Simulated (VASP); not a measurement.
# SnS (Pnma) in VASP: a series of runs, part 2 of 2

VASP 6.6.1.

## Step 3: Single point, r2SCAN

Contents of POSCAR:

```
SnS
1.0
    3.9591723900      0.0000000000      0.0000000000
    0.0000000000      4.3073408100      0.0000000000
    0.0000000000      0.0000000000     11.1214942900
Sn S
4 4
Direct
    0.2500000000      0.1150000000      0.1180000000
    0.2500000000      0.3850000000      0.6180000000
    0.7500000000      0.8850000000      0.8820000000
    0.7500000000      0.6150000000      0.3820000000
    0.7500000000      0.5220000000      0.1500000000
    0.7500000000      0.9780000000      0.6500000000
    0.2500000000      0.4780000000      0.8500000000
    0.2500000000      0.0220000000      0.3500000000
```

Contents of INCAR.step1:

```
PREC = Accurate
ENCUT = 550
ISMEAR = 0
SIGMA = 0.2956
LREAL = F
LASPH = T
NELM = 120
NBANDS = 50
GGA = PE
ALGO = Normal
EDIFF = 1E-5
LWAVE = T
LCHARG = F
GGA_COMPAT = F
```

Contents of INCAR.step2:

```
PREC = Accurate
ENCUT = 550
EDIFF = 1E-6
ISMEAR = 0
SIGMA = 0.2956
LREAL = F
LASPH = T
NELM = 120
ALGO = Normal
ISIF = 2
LWAVE = F
LCHARG = F
METAGGA = R2SCAN
LMIXTAU = T
NBANDS = 50
ISTART = 1
GGA_COMPAT = F
```

Contents of KPOINTS:

```
regular mesh
0
Gamma
  5 4 2
```

Potentials or basis: VASP PAW PBE potentials, release 64 (Sn_d, S).

Launch:

```sh
$ cat potpaw_PBE.64/Sn_d/POTCAR potpaw_PBE.64/S/POTCAR > POTCAR
$ cp INCAR.step1 INCAR
$ mpirun -np 1 vasp_std > vasp.out
$ cp INCAR.step2 INCAR
$ mpirun -np 1 vasp_std > vasp.out
```

OUTCAR:

```text
PREC = Accurate
   ENCUT = 550
   EDIFF = 1E-6
   ISMEAR = 0
   LREAL = F
   LASPH = T
   NELM = 120
   ISIF = 2
   METAGGA = R2SCAN
   ISTART = 1

 ion  position               nearest neighbor table
   1  0.250  0.115  0.118-   8 2.61   5 2.67   5 2.67   5 3.25   5 3.25   3 3.43   3 3.43
   2  0.250  0.385  0.618-   7 2.61   6 2.67   6 2.67   6 3.25   6 3.25   4 3.43   4 3.43
   3  0.750  0.885  0.882-   6 2.61   7 2.67   7 2.67   7 3.25   7 3.25   1 3.43   1 3.43
   4  0.750  0.615  0.382-   5 2.61   8 2.67   8 2.67   8 3.25   8 3.25   2 3.43   2 3.43
   5  0.750  0.522  0.150-   4 2.61   1 2.67   1 2.67   1 3.25   1 3.25
   6  0.750  0.978  0.650-   3 2.61   2 2.67   2 2.67   2 3.25   2 3.25
   7  0.250  0.478  0.850-   2 2.61   3 2.67   3 2.67   3 3.25   3 3.25
   8  0.250  0.022  0.350-   1 2.61   4 2.67   4 2.67   4 3.25   4 3.25

  LATTYP: Found a simple orthorhombic cell.
 ALAT       =     3.9591723900
 B/A-ratio  =     1.0879396969
 C/A-ratio  =     2.8090452232

  Lattice vectors:

 A1 = (   3.9591723900,   0.0000000000,   0.0000000000)
 A2 = (   0.0000000000,   4.3073408100,   0.0000000000)
 A3 = (   0.0000000000,   0.0000000000,  11.1214942900)

Analysis of symmetry for initial positions (statically):
=====================================================================
 Subroutine PRICEL returns:
 Original cell was already a primitive cell.

 Routine SETGRP: Setting up the symmetry group for a
 simple orthorhombic supercell.

 Subroutine GETGRP returns: Found  8 space group operations
 (whereof  2 operations were pure point group operations)
 out of a pool of  8 trial point group operations.

The static configuration has the point symmetry S_2 .
 The point group associated with its full space group is D_2h.

Analysis of symmetry for dynamics (positions and initial velocities):
=====================================================================
 Subroutine PRICEL returns:
 Original cell was already a primitive cell.

 Routine SETGRP: Setting up the symmetry group for a
[... 137 lines left out ...]
   METAGGA = R2SCAN    functional components
   LHFCALC =     F    Hartree Fock is set to
   AEXX    =    0.0000 exact exchange contribution
   IVDW    =     0    specifies the selected vdW correction
   LEPSILON=     F    determine dielectric tensor
   LRPA    =     F    only Hartree local field effects (RPA)
 non-spin polarized calculation
 Gauss-broadening in eV      SIGMA  =   0.30
  energy-cutoff  :      550.00
  volume of cell :      189.66
 maximum number of plane-waves:      5580
 NGX is ok and might be reduce to    30

 number of electron      80.0000005 magnetization

 Free energy of the ion-electron system (eV)
  ---------------------------------------------------
  ext. energy  EPLUGINS =         0.00000000
  ---------------------------------------------------
  free energy    TOTEN  =      -134.77685664 eV

  energy without entropy =     -134.77567166  energy(sigma->0) =     -134.77626415

 E-fermi :   6.9633     XC(G=0): -10.5595

 val. band max:        6.4421609538   @ k =   0.0000   0.5000   0.5000
 cond. band min:       7.4090822236   @ k =   0.0000   0.0000   0.0000
 fundamental gap:      0.9669212698
 Fermi energy:         6.9633456747

 k-point     1 :       0.0000    0.0000    0.0000
  band No.  band energies     occupation
      1     -15.6639      2.00000
      2     -15.6386      2.00000
      3     -15.6359      2.00000
      4     -15.6247      2.00000
      5     -15.6242      2.00000
      6     -15.6183      2.00000
[... 943 lines left out ...]
     49      13.0544      0.00000
     50      13.0687      0.00000

------------------------ aborting loop because EDIFF is reached ----------------------------------------

  FORCE on cell =-STRESS in cart. coord.  units (eV):
  Direction    XX          YY          ZZ          XY          YZ          ZX
  --------------------------------------------------------------------------------------
  -------------------------------------------------------------------------------------
  Total        2.1097744      1.8417284      2.8154403      0.0000000      0.0000000      0.0000000
  in kB       17.8225484     15.5582007     23.7837383      0.0000000      0.0000000      0.0000000
  external PRESSURE =      19.0548291 kB  Pullay stress =       0.0000000 kB

 VOLUME and BASIS-vectors are now :
 -----------------------------------------------------------------------------
  energy-cutoff  :      550.00
  volume of cell :      189.66
      direct lattice vectors                 reciprocal lattice vectors
     3.959172390  0.000000000  0.000000000     0.252578039  0.000000000  0.000000000
     0.000000000  4.307340810  0.000000000     0.000000000  0.232161801  0.000000000
     0.000000000  0.000000000 11.121494290     0.000000000  0.000000000  0.089915975

 POSITION                                       TOTAL-FORCE (eV/Angst)
 -----------------------------------------------------------------------------------
      0.98979      0.49534      1.31234         0.000000      0.101351      0.055287
      0.98979      1.65833      6.87308         0.000000     -0.101351      0.055287
      2.96938      3.81200      9.80916         0.000000     -0.101351     -0.055287
      2.96938      2.64901      4.24841         0.000000      0.101351     -0.055287
      2.96938      2.24843      1.66822         0.000000     -0.133512     -0.043998
      2.96938      4.21258      7.22897         0.000000      0.133512     -0.043998
      0.98979      2.05891      9.45327         0.000000      0.133512      0.043998
      0.98979      0.09476      3.89252         0.000000     -0.133512      0.043998
 -----------------------------------------------------------------------------------
    total drift:                                0.000000     -0.000000     -0.000000

  FREE ENERGIE OF THE ION-ELECTRON SYSTEM (eV)
  ---------------------------------------------------
  free  energy   TOTEN  =      -134.7768566409 eV

  energy  without entropy=     -134.7756716640  energy(sigma->0) =     -134.77626415
```

OSZICAR.step1:

```text
N       E                     dE             d eps       ncg     rms          rms(c)
DAV:   1     0.930654785514E+03    0.93065E+03   -0.37805E+04  1958   0.225E+03
DAV:   2     0.135421164590E+03   -0.79523E+03   -0.76697E+03  1800   0.641E+02
DAV:   3    -0.240205473864E+02   -0.15944E+03   -0.15209E+03  2160   0.217E+02
DAV:   4    -0.361321575370E+02   -0.12112E+02   -0.11873E+02  2140   0.593E+01
DAV:   5    -0.366008998047E+02   -0.46874E+00   -0.46723E+00  2162   0.124E+01    0.121E+01
DAV:   6    -0.353332902833E+02    0.12676E+01   -0.24803E+00  2506   0.794E+00    0.803E+00
DAV:   7    -0.353491693348E+02   -0.15879E-01   -0.10447E+00  2278   0.359E+00    0.273E+00
DAV:   8    -0.353360882052E+02    0.13081E-01   -0.12137E-01  2454   0.214E+00    0.516E-01
DAV:   9    -0.353361482881E+02   -0.60083E-04   -0.15885E-02  2210   0.769E-01    0.153E-01
DAV:  10    -0.353363198585E+02   -0.17157E-03   -0.14426E-03  2468   0.185E-01    0.984E-02
DAV:  11    -0.353364113324E+02   -0.91474E-04   -0.34514E-04  2324   0.998E-02    0.335E-02
DAV:  12    -0.353364044101E+02    0.69222E-05   -0.64312E-05  1960   0.416E-02
   1 F= -.35336404E+02 E0= -.35335073E+02  d E =-.266235E-02
```

Run time: 17 min. Hardware: 1 thread of AMD EPYC 9755, shared host; peak memory 0.38 GiB.

Results:

```yaml
Free_energy: -134.7769 eV
Pressure: 1.9 GPa
Largest_force: 0.141 eV/Å
Band_gap_on_the_k_mesh: 0.97 eV (least direct gap 1.59 eV)
```

Forces in eV/Å, atoms in the order of the input:
```
Sn   0.000  0.101  0.055
Sn   0.000 -0.101  0.055
Sn   0.000 -0.101 -0.055
Sn   0.000  0.101 -0.055
S    0.000 -0.134 -0.044
S    0.000  0.134 -0.044
S    0.000  0.134  0.044
S    0.000 -0.134  0.044
```

Stress tensor (GPa, compression positive):
```
1.78 0.00 0.00
0.00 1.56 0.00
0.00 0.00 2.38
```

Caveat: so wide a smearing shifts energies and pressures; the PAW data sets were made with another functional, which shifts forces and pressure a little; spin-orbit coupling is left out, which moves the levels of the heavy elements. A k mesh can miss the band edges.

## Step 4: Single point, r2SCAN

POSCAR is that of step 3.

Contents of INCAR.step1:

```
  PREC = Accurate
  ENCUT = 550
  ISMEAR = 0
  SIGMA = 0.2956
  LREAL = F
  LASPH = T
  NELM = 120
  NBANDS = 50
  GGA = PE
  ALGO = Normal
  EDIFF = 1E-5
  LWAVE = T
  LCHARG = F
  GGA_COMPAT = F
```

Contents of INCAR.step2:

```
  PREC = Accurate
  ENCUT = 550
  EDIFF = 1E-6
  ISMEAR = 0
  SIGMA = 0.2956
  LREAL = F
  LASPH = T
  NELM = 120
  ALGO = Normal
  ISIF = 2
  LWAVE = F
  LCHARG = T
  METAGGA = R2SCAN
  LMIXTAU = T
  LELF = T
  LVHAR = T
  NBANDS = 50
  ISTART = 1
  GGA_COMPAT = F
```

Contents of KPOINTS:

```
Automatic mesh
0
Gamma
  5 4 2
  0.5 0.5 0.5
```

Launch:

```sh
$ cat potpaw_PBE.64/Sn_d/POTCAR potpaw_PBE.64/S/POTCAR > POTCAR
$ cp INCAR.step1 INCAR
$ mpirun -np 1 vasp_std > vasp.out
$ cp INCAR.step2 INCAR
$ mpirun -np 1 vasp_std > vasp.out
```

It took 6.6 min on 1 thread of AMD EPYC 9755, shared host; peak memory 0.31 GiB.

Results (log left out):

| Property | Result |
| --- | --- |
| Free energy | -134.7952 eV |
| Pressure | 1.8 GPa |
| Largest force | 0.123 eV/Å |
| Band gap on the k mesh | 1.97 eV (least direct gap 2.25 eV) |

Forces in eV/Å, atoms in the order of the input:
```
Sn   0.000  0.093  0.025
Sn   0.000 -0.093  0.025
Sn   0.000 -0.093 -0.025
Sn   0.000  0.093 -0.025
S    0.000 -0.109 -0.057
S    0.000  0.109 -0.057
S    0.000  0.109  0.057
S    0.000 -0.109  0.057
```

Stress tensor (GPa, compression positive):
```
1.76 0.00 0.00
0.00 1.72 0.00
0.00 0.00 2.03
```

Levels at points of the mesh, in eV from the valence-band top:
```csv
k point,band 36,band 37,band 38,band 39,band 40,band 41,band 42,band 43,band 44,band 45
"(0.10, 0.12, 0.25)",-2.03,-1.41,-0.92,-0.44,-0.18,2.29,3.01,3.48,3.72,3.81
```

Caveat: so wide a smearing shifts energies and pressures; the PAW data sets were made with another functional, which shifts forces and pressure a little; spin-orbit coupling is left out, which moves the levels of the heavy elements; a shifted mesh leaves out Γ, where band edges can lie.

## Step 5: The runs side by side

| level | k mesh | cutoff (eV) | gap on the mesh (eV) | pressure (GPa) | largest force (eV/Å) |
| --- | --- | --- | --- | --- | --- |
| revPBE | 5 × 4 × 2 | 500 | 0.87 | 4.4 | 0.19 |
| r2SCAN | 5 × 4 × 2 | 550 | 0.97 | 1.9 | 0.14 |
| r2SCAN | 5 × 4 × 2, shifted | 550 | 1.97 | 1.8 | 0.12 |

Alike in all rows: task single point; potentials or basis VASP PAW PBE potentials, release 64 (Sn_d, S); no spin polarisation; cell as given; smearing gaussian 0.2956 eV.

On the cell as given the gap runs from 0.87 eV (revPBE) to 1.97 eV (r2SCAN). The pressure there spans 1.8 GPa (r2SCAN) to 4.4 GPa (revPBE); a positive pressure means that this level wants a larger cell, a negative one a smaller.

Caveats: so wide a smearing shifts energies and pressures; the PAW data sets were made with another functional, which shifts forces and pressure a little; spin-orbit coupling is left out, which moves the levels of the heavy elements; the cell stands under pressure (at least some runs); a shifted mesh leaves out Γ, where band edges can lie (at least some runs).

Absolute energies hang on the potentials; compare differences alone.
